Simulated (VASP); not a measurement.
# Ag in VASP: a series of runs, part 2 of 2

VASP 6.6.1.

## 4. Electric field gradients, PBEsol (equal xy, yz and zx shear strains of -1 %)

File INCAR:

```
SYSTEM = Ag
PREC = Accurate
ENCUT = 400
EDIFF = 1E-8
ISMEAR = -1
SIGMA = 0.03
LREAL = .FALSE.
LASPH = .TRUE.
NELM = 120
ALGO = Normal
ISIF = 2
LWAVE = .FALSE.
LCHARG = .FALSE.
GGA = PS
LEFG = .TRUE.
NBANDS = 12
GGA_COMPAT = .FALSE.
```

File KPOINTS:

```
regular mesh
0
G
  15 15 15
  0 0 0
```

File POSCAR:

```
Ag
1.0
   -0.0204310000      2.0328845000      2.0328845000
    2.0328845000     -0.0204310000      2.0328845000
    2.0328845000      2.0328845000     -0.0204310000
Ag
1
Direct
    0.0000000000      0.0000000000      0.0000000000
```

Potentials or basis: VASP PAW PBE potentials, release 64 (Ag).

Command:

```sh
$ cat potpaw_PBE.64/Ag/POTCAR > POTCAR
$ mpirun -np 1 vasp_std > vasp.out
```

OUTCAR:

```text
SYSTEM = Ag
   PREC = Accurate
   ENCUT = 400
   EDIFF = 1E-8
   ISMEAR = -1
   LREAL = .FALSE.
   LASPH = .TRUE.
   NELM = 120
   ISIF = 2
   GGA = PS

 ion  position               nearest neighbor table
   1  0.000  0.000  0.000-

  LATTYP: Found a trigonal (rhomboedric) cell.
 ALAT       =     2.8750054272
 COS(alpha) =     0.4899250057

  Lattice vectors:

 A1 = (  -0.0204310000,   2.0328845000,   2.0328845000)
 A2 = (   2.0328845000,  -0.0204310000,   2.0328845000)
 A3 = (   2.0328845000,   2.0328845000,  -0.0204310000)

Analysis of symmetry for initial positions (statically):
=====================================================================
 Subroutine PRICEL returns:
 Original cell was already a primitive cell.

 Routine SETGRP: Setting up the symmetry group for a
 trigonal (rhombohedral) supercell.

 Subroutine GETGRP returns: Found 12 space group operations
 (whereof 12 operations were pure point group operations)
 out of a pool of 12 trial point group operations.

The static configuration has the point symmetry D_3d.

Analysis of symmetry for dynamics (positions and initial velocities):
=====================================================================
 Subroutine PRICEL returns:
 Original cell was already a primitive cell.

 Routine SETGRP: Setting up the symmetry group for a
 trigonal (rhombohedral) supercell.

 Subroutine GETGRP returns: Found 12 space group operations
 (whereof 12 operations were pure point group operations)
 out of a pool of 12 trial point group operations.

The dynamic configuration has the point symmetry D_3d.

 Subroutine INISYM returns: Found 12 space group operations
 (whereof 12 operations are pure point group operations),
 and found     1 'primitive' translations

----------------------------------------------------------------------------------------

                                     Primitive cell

  volume of cell :      17.0556

  direct lattice vectors                    reciprocal lattice vectors
    -0.020431000  2.032884500  2.032884500    -0.242278767  0.244738450  0.244738450
     2.032884500 -0.020431000  2.032884500     0.244738450 -0.242278767  0.244738450
     2.032884500  2.032884500 -0.020431000     0.244738450  0.244738450 -0.242278767

  length of vectors
     2.875005427  2.875005427  2.875005427     0.422484105  0.422484105  0.422484105

  position of ions in fractional coordinates (direct lattice)
     0.000000000  0.000000000  0.000000000

  ion indices of the primitive-cell ions
   primitive index   ion index
                 1           1

----------------------------------------------------------------------------------------

 KPOINTS: regular mesh

Automatic generation of k-mesh.
 Grid dimensions read from file:
 generate k-points for:   15   15   15

 Generating k-lattice:

  Cartesian coordinates                     Fractional coordinates (reciprocal lattice)
    -0.016151918  0.016315897  0.016315897     0.066666667  0.000000000  0.000000000
[... 71 lines left out ...]
   NUPDOWN=      -1.0000    fix difference up-down
   EMIN   =  10.00;   EMAX   =-10.00  energy-range for DOS
   EFERMI =   0.00;   METHOD = LEGACY
   ISMEAR =    -1;   SIGMA  =   0.03  broadening in eV -4-tet -1-fermi 0-gaus
   EFERMI_NEDOS =   21; number of points for ismear=-14 and -15
   IALGO  =     38    algorithm
   IMIX   =      4    mixing-type and parameters
     AMIX     =   0.40;   BMIX     =  1.00
     AMIX_MAG =   1.60;   BMIX_MAG =  1.00
  volume/ion in A,a.u.               =      17.06       115.10
  Fermi-wavevector in a.u.,A,eV,Ry     =   1.414437  2.672899 27.220258  2.000633
  Thomas-Fermi vector in A             =   2.535979
   LORBIT       =      0    0 simple, 1 ext, 2 COOP (PROOUT), +10 PAW based schemes
   GGA     = PS    functional components
   LHFCALC =     F    Hartree Fock is set to
   AEXX    =    0.0000 exact exchange contribution
   IVDW    =     0    specifies the selected vdW correction
   LEPSILON=     F    determine dielectric tensor
   LRPA    =     F    only Hartree local field effects (RPA)
 non-spin polarized calculation
  energy-cutoff  :      400.00
  volume of cell :       17.06
 maximum number of plane-waves:       325
   NGX =  9   NGY =  9   NGZ =  9

 number of electron      11.0000003 magnetization

 Free energy of the ion-electron system (eV)
  ---------------------------------------------------
  ext. energy  EPLUGINS =         0.00000000
  ---------------------------------------------------
  free energy    TOTEN  =        -3.30230381 eV

  energy without entropy =       -3.30114914  energy(sigma->0) =       -3.30172648

 E-fermi :   8.3470     XC(G=0): -12.4108

 val. band max:        8.3335299858   @ k =  -0.2667   0.2667   0.0667
 cond. band min:       8.3735316281   @ k =  -0.2667  -0.2667   0.2000
 fundamental gap:      0.0400016423
 Fermi energy:         8.3470090169

 k-point     1 :       0.0000    0.0000    0.0000
  band No.  band energies     occupation
      1       0.3986      2.00000
      2       3.4190      2.00000
      3       3.4190      2.00000
      4       3.5180      2.00000
      5       4.5013      2.00000
      6       4.5013      2.00000
      7      24.2028      0.00000
      8      27.6123      0.00000
      9      27.6123      0.00000
     10      28.1390      0.00000
     11      32.5785      0.00000
     12      33.5719      0.00000
[... 331 lines left out ...]
 k-point    24 :       0.2000    0.1333    0.0000
  band No.  band energies     occupation
      1       1.5356      2.00000
      2       3.0550      2.00000
      3       3.7809      2.00000
      4       3.8820      2.00000
      5       4.2461      2.00000
      6       4.6928      2.00000
      7      23.1509      0.00000
      8      24.8926      0.00000
      9      25.4983      0.00000
     10      26.6532      0.00000
     11      30.3300      0.00000
     12      33.3797      0.00000

 [... further k-points ...]

------------------------ aborting loop because EDIFF is reached ----------------------------------------

  FORCE on cell =-STRESS in cart. coord.  units (eV):
  Direction    XX          YY          ZZ          XY          YZ          ZX
  --------------------------------------------------------------------------------------
  -------------------------------------------------------------------------------------
  Total       -0.3435273     -0.3435273     -0.3435273      0.0198733      0.0198733      0.0198733
  in kB      -32.2704950    -32.2704950    -32.2704950      1.8668713      1.8668713      1.8668713
  external PRESSURE =     -32.2704950 kB  Pullay stress =       0.0000000 kB

 VOLUME and BASIS-vectors are now :
 -----------------------------------------------------------------------------
  energy-cutoff  :      400.00
  volume of cell :       17.06
      direct lattice vectors                 reciprocal lattice vectors
    -0.020431000  2.032884500  2.032884500    -0.242278767  0.244738450  0.244738450
     2.032884500 -0.020431000  2.032884500     0.244738450 -0.242278767  0.244738450
     2.032884500  2.032884500 -0.020431000     0.244738450  0.244738450 -0.242278767

 POSITION                                       TOTAL-FORCE (eV/Angst)
 -----------------------------------------------------------------------------------
      0.00000      0.00000      0.00000        -0.000000      0.000000      0.000000
 -----------------------------------------------------------------------------------
    total drift:                                0.000000      0.000000      0.000000

  FREE ENERGIE OF THE ION-ELECTRON SYSTEM (eV)
  ---------------------------------------------------
  free  energy   TOTEN  =        -3.3023038112 eV

  energy  without entropy=       -3.3011491432  energy(sigma->0) =       -3.30172648

 Electric field gradients (V/A^2)
---------------------------------------------------------------------
 ion       V_xx      V_yy      V_zz      V_xy      V_xz      V_yz
---------------------------------------------------------------------
   1       0.000    -0.000    -0.000    -0.043    -0.043    -0.043
---------------------------------------------------------------------

 Electric field gradients after diagonalization (V/A^2)
 (convention: |V_zz| > |V_xx| > |V_yy|)
----------------------------------------------------------------------
 ion       V_xx      V_yy      V_zz     asymmetry (V_yy - V_xx)/ V_zz
----------------------------------------------------------------------
   1       0.043     0.043    -0.086       0.000
----------------------------------------------------------------------

           NMR quadrupolar parameters

 Cq : quadrupolar parameter    Cq=e*Q*V_zz/h
 eta: asymmetry parameters     (V_yy - V_xx)/ V_zz
 Q  : nuclear electric quadrupole moment in mb (millibarn)
----------------------------------------------------------------------
 ion       Cq(MHz)       eta       Q (mb)
----------------------------------------------------------------------
   1      -0.000       0.000       1.000
----------------------------------------------------------------------
```

OSZICAR:

```text
N       E                     dE             d eps       ncg     rms          rms(c)
DAV:   1     0.426203196427E+02    0.42620E+02   -0.46750E+03  8576   0.659E+02
DAV:   2    -0.300572108417E+01   -0.45626E+02   -0.43031E+02  9724   0.169E+02
DAV:   3    -0.365493408909E+01   -0.64921E+00   -0.64893E+00  9700   0.213E+01
DAV:   4    -0.365688976937E+01   -0.19557E-02   -0.19556E-02  9588   0.123E+00
DAV:   5    -0.365690502107E+01   -0.15252E-04   -0.15251E-04  9780   0.965E-02    0.554E+00
DAV:   6    -0.331602726450E+01    0.34088E+00   -0.13952E+00  8932   0.104E+01    0.332E+00
DAV:   7    -0.330632210946E+01    0.97052E-02   -0.95007E-03  9648   0.888E-01    0.190E+00
DAV:   8    -0.330229437337E+01    0.40277E-02   -0.74016E-04  9592   0.181E-01    0.968E-02
DAV:   9    -0.330230242605E+01   -0.80527E-05   -0.11567E-05  9560   0.245E-02    0.208E-02
DAV:  10    -0.330230405058E+01   -0.16245E-05   -0.24549E-06  9816   0.123E-02    0.444E-03
DAV:  11    -0.330230383290E+01    0.21768E-06   -0.87748E-08  9608   0.237E-03    0.667E-04
DAV:  12    -0.330230380884E+01    0.24065E-07   -0.18673E-09  5816   0.405E-04    0.695E-05
DAV:  13    -0.330230381117E+01   -0.23299E-08   -0.60003E-11  4972   0.699E-05
   1 F= -.33023038E+01 E0= -.33017265E+01  d E =-.115467E-02
```

stdout:

```text
POSCAR found type information on POSCAR Ag
 POSCAR found :  1 types and       1 ions
 scaLAPACK will be used
 -----------------------------------------------------------------------------
|                                                                             |
|                                                                             |
|     You enforced a specific xc type in the INCAR file but a different       |
|     I HOPE YOU KNOW WHAT YOU ARE DOING!                                     |
|                                                                             |
 -----------------------------------------------------------------------------

 LDA part: xc-table for (Slater+PW92), standard interpolation
 POSCAR, INCAR and KPOINTS ok, starting setup
 FFT: planning ... GRIDC
 FFT: planning ... GRID_SOFT
 FFT: planning ... GRID
 WAVECAR not read
 entering main loop
ion   1
```

It took 37 s on 1 thread of Intel Xeon (Emerald Rapids), shared host; peak memory 0.16 GiB.

Results:

```yaml
Free_energy: -3.3023 eV
Pressure: -3.2 GPa
Band_gap_on_the_k_mesh: zero (an odd number of electrons rules out a gap without spin polarisation)
Largest_electric_field_gradient_by_atom: Ag -0.09 V/Å²
```

Stress tensor (GPa, compression positive):
```
-3.23  0.19  0.19
 0.19 -3.23  0.19
 0.19  0.19 -3.23
```

Levels at points of the mesh, in eV from the Fermi level:
| k point | band 4 | band 5 | band 6 | band 7 | band 8 | band 9 |
| --- | --- | --- | --- | --- | --- | --- |
| (0.00, 0.00, 0.00) | -4.83 | -3.85 | -3.85 | 15.86 | 19.27 | 19.27 |

Caveat: the cell differs from its parent crystal (equal xy, yz and zx shear strains of -1 %); the cell stands under tension; without QUAD_EFG the Cq values of the log hold for a quadrupole moment of 1 mb, not for the nuclei; the PAW data sets were made with another functional, which shifts forces and pressure a little.

## 5. Overview

```tsv
cell	gap on the mesh (eV)	pressure (GPa)
a = 2.919 Å, angles 58.7°, 1 atom	none	-3.1
a = 2.861, b = 2.861, c = 2.832 Å, angles 60.3, 60.3, 59.3°, 1 atom	none	1.4
a = 2.875 Å, angles 60.7°, 1 atom	none	-3.2
```

Alike in all rows: task electric field gradients; level PBEsol; potentials or basis VASP PAW PBE potentials, release 64 (Ag); no spin polarisation; k mesh 15 × 15 × 15; cutoff (eV) 400; smearing fermi-dirac 0.03 eV.

Caveats: the PAW data sets were made with another functional, which shifts forces and pressure a little; the cell stands under tension (at least some runs).

Total energies depend on the potentials used, so only differences within one code and one set of settings carry meaning.

The gap in the log of VASP goes by the Fermi energy; the results here count the filled bands.